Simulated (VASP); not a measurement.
Set up this calculation in VASP 6.6.1, as the native input.

| Item | Value |
| --- | --- |
| Task | single point |
| Functional | PBE |
| Potentials or basis | VASP PAW PBE potentials, release 64 (P, Ir) |
| Cutoff | 500 eV |
| k mesh | 24 × 24 × 12 |
| Occupations | gaussian, width 0.1 eV |
| Spin | no spin polarisation |
| Dipole correction | no |
| Further INCAR settings | ALGO = Normal; EDIFF = 1e-06; NBANDS = 14 |

The structure of PIr lies in POSCAR:

```
PIr
1.0
    2.7448680329      0.0000000000      0.0000000000
   -1.3724340165      2.3771254465      0.0000000000
    0.0000000000      0.0000000000      4.6244510678
P Ir
1 1
Direct
    0.0000000000      0.0000000000      0.5000000000
    0.0000000000      0.0000000000      0.0000000000
```

The cell was generated, and may not be a known phase.

The input as run:

INCAR

```
PREC     = Accurate       # precision mode
ENCUT    = 500            # plane-wave cutoff, eV
EDIFF    = 1E-6           # SCF threshold, eV
ISMEAR   = 0              # smearing method
SIGMA    = 0.1            # smearing width, eV
LREAL    = F              # projectors in reciprocal space
LASPH    = T              # aspherical terms in the spheres
NELM     = 120            # most SCF steps
ALGO     = Normal         # electronic algorithm
ISIF     = 2              # what is computed and relaxed
LWAVE    = F              # write WAVECAR
LCHARG   = T              # write CHGCAR
GGA      = PE             # functional
LELF     = T              # ELF
LVHAR    = T            
NBANDS   = 14             # bands
GGA_COMPAT= F
```

KPOINTS

```
regular mesh
0
Gamma
  24 24 12
```

Potentials or basis: VASP PAW PBE potentials, release 64 (P, Ir).

Command:

```console
$ cat potpaw_PBE.64/P/POTCAR potpaw_PBE.64/Ir/POTCAR > POTCAR
$ mpirun -np 1 vasp_std > vasp.out
```

It gave:

| Item | Value |
| --- | --- |
| Pressure | 0.3 GPa |
| Band gap on the k mesh | zero (bands 7 and 8 overlap by 3.29 eV) |

Caveat: spin-orbit coupling is left out, which moves the levels of the heavy elements.

Wall time 2.4 min on 1 thread of Intel Xeon 8481C, with other jobs on the host, peak memory 0.29 GiB.
